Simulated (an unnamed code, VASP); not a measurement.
# Au: VASP beside the unnamed code

```
Au
1.0
     0.00000    2.10686    2.10686
     2.10686    0.00000    2.10686
     2.10686    2.10686    0.00000
Au
1
Direct
  0.00000 0.00000 0.00000
```

Change from the starting cell: strain +0.030 along x and y, +0.030 along z, atoms carried along.

Alike in both runs: task single point; functional r2SCAN; k mesh 20 × 20 × 20; no spin polarisation.

```csv
,VASP,unnamed code
version,VASP 6.6.1,unnamed code
potentials or method,"VASP PAW PBE potentials, release 64 (Au)","scalar-relativistic, plane waves, PAW"
plane-wave cutoff (eV),520,500
occupations,"methfessel-paxton of order 1, width 0.4 eV","cold, width 0.4 eV"
valence electrons in the cell,11,19
```

```csv
,VASP,unnamed code,unnamed code less VASP
gap on the k mesh at the Fermi level (eV),none,none,-
pressure (GPa),-8.0,-8.1,-0.11
```

VASP's potentials were made for PBE, not for r2SCAN. A gap of «none» marks a metal or a gap that the smearing closes. VASP's potentials hold 11 valence electrons a cell and the unnamed code's 19, so a difference there can come from the potentials and not from the codes.

Spin-orbit coupling is off throughout.

How long it took:

- unnamed code: 16 s of wall time on 1 thread of an AMD EPYC (Zen 3), started by `dft run input.yaml --threads 1 --pin off --max-ram 2560MiB --backend cpu --events-out ev --progress --plain --runs-dir out`.

Each run was timed once on a shared host, so it is rough. A time includes anything else that the run computed. The unnamed code was a development build.
